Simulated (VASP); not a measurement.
## W: single point with r2SCAN

Crystal: W.

```
CELL_PARAMETERS angstrom
-1.60566 1.60566 1.60566
1.60566 -1.60566 1.60566
1.60566 1.60566 -1.60566
ATOMIC_POSITIONS crystal
W 0.00000 0.00000 0.00000
```

- Program: VASP 6.6.1
- Task: single point
- Functional: r2SCAN
- Potentials or basis: VASP PAW PBE potentials, release 64 (W_sv)
- Cutoff: 520 eV
- k mesh: 23 × 23 × 23
- Occupations: fermi-dirac, width 0.1 eV
- Spin: no spin polarisation
- Dipole correction: no
- Further INCAR settings: ALGO = Normal; EDIFF = 1e-07; NBANDS = 13

```json
{"Pressure": "-10.8 GPa", "Band gap on the k mesh": "zero (bands 7 and 8 overlap by 6.00 eV)"}
```

Levels at points of the mesh, in eV from the Fermi level:
| k point | band 3 | band 4 | band 5 | band 6 | band 7 | band 8 | band 9 | band 10 | band 11 | band 12 |
| --- | --- | --- | --- | --- | --- | --- | --- | --- | --- | --- |
| (0.00, 0.00, 0.00) | -39.08 | -39.08 | -9.86 | -1.19 | -1.19 | -1.19 | 2.48 | 2.48 | 15.18 | 15.18 |

Run time: 3.1 min on 1 thread of Intel Xeon 8481C, on a shared host, peak memory 0.21 GiB.

Caveat: the cell stands under tension; the PAW data sets were made with another functional, which shifts forces and pressure a little; spin-orbit coupling is left out, which moves the levels of the heavy elements.
